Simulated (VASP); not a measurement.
Runs of VASP 6.6.1 on GaAs. The structure is that of space group F-43m (No. 216), or close to it. The cells are those of the table. 

```csv
task,level,potentials or basis,spin,cell,cutoff (eV),gap on the mesh (eV),pressure (GPa),moment (μB),largest force (eV/Å)
electric field gradients,PBE,"VASP PAW PBE potentials, release 64 (Ga_d, As)",off,"a = 4.018 Å, angles 59.3°, 2 atoms",400,0.50,3.3,-,0.13
single point,PBEsol,"VASP PAW PBE potentials, release 64 (Ga_d, As)",collinear,"a = 3.998 Å, angles 60.0°, 2 atoms",520,0.46,0.4,0.00,-
single point,PBE,"VASP PAW PBE potentials, release 64 (Ga_d, As)","non-collinear, zero start, SOC","a = 3.998 Å, angles 60.0°, 2 atoms",520,-,3.5,0.00,-
electric field gradients,PBE,"VASP PAW PBE potentials, release 64 (Ga_d, As)",off,"a = 4.059 Å, angles 58.0°, 2 atoms",400,0.44,3.6,-,0.35
electric field gradients,PBE,"VASP PAW PBE potentials, release 64 (Ga_d, As)","non-collinear, zero start, SOC","a = 3.998 Å, angles 60.0°, 2 atoms",520,-,3.5,0.00,-
electric field gradients,LDA,"VASP PAW LDA potentials, release 64 (Ga_d, As)",off,"a = 3.998 Å, angles 60.0°, 2 atoms",520,(b),-1.6,-,-
electric field gradients,PBE,"VASP PAW PBE potentials, release 64 (Ga_d, As)",off,"a = 3.939 Å, angles 62.0°, 2 atoms",400,0.46,3.6,-,0.49
electric field gradients,PBEsol,"VASP PAW PBE potentials, release 64 (Ga_d, As)",off,"a = 3.998 Å, angles 60.0°, 2 atoms",520,0.46,0.4,-,-
electric field gradients,PBE,"VASP PAW PBE potentials, release 64 (Ga_d, As)",off,"a = 3.958 Å, angles 61.3°, 2 atoms",400,0.48,3.4,-,0.31
electric field gradients,PBE,"VASP PAW PBE potentials, release 64 (Ga_d, As)",off,"a = 4.038 Å, angles 58.7°, 2 atoms",400,0.48,3.4,-,0.25
electric field gradients,r2SCAN,"VASP PAW PBE potentials, release 64 (Ga_d, As)",off,"a = 3.998 Å, angles 60.0°, 2 atoms",520,1.00,0.6,-,-
electric field gradients,PBE,"VASP PAW PBE potentials, release 64 (Ga_d, As)",off,"a = 3.978 Å, angles 60.7°, 2 atoms",400,(a),3.3,-,0.15
```

Alike in all rows: k mesh 11 × 11 × 11; smearing fermi-dirac 0.05 eV.

Fill in the values left out.

(a) 0.49; (b) 0.33.

Caveats: semilocal functionals underestimate gaps, and a narrow one can read as zero (at least some runs); the cell stands under pressure (at least some runs); the PAW data sets were made with another functional, which shifts forces and pressure a little (at least some runs); an odd mesh through Γ misses points on the zone boundary, where band edges can lie (at least some runs).

A k mesh can miss the band edges, and rows without SOC leave out spin-orbit coupling on As, Ga.

Time and hardware: 12 timed runs behind this (inputs of 2 atoms) needed 46 s to 9.9 min of wall time each (median 52 s), on one MPI rank of Intel Xeon 8259CL or Intel Xeon Platinum 8559C (Emerald Rapids). Among them: PBEsol single point, 2.6 min; PBE single point with spin-orbit coupling, 7.9 min. Launch command of the longest: `mpirun -np 1 vasp_ncl > vasp.out`. The times give a sense of scale, and aren't a controlled comparison. The hosts were shared with other jobs, which can slow a run.
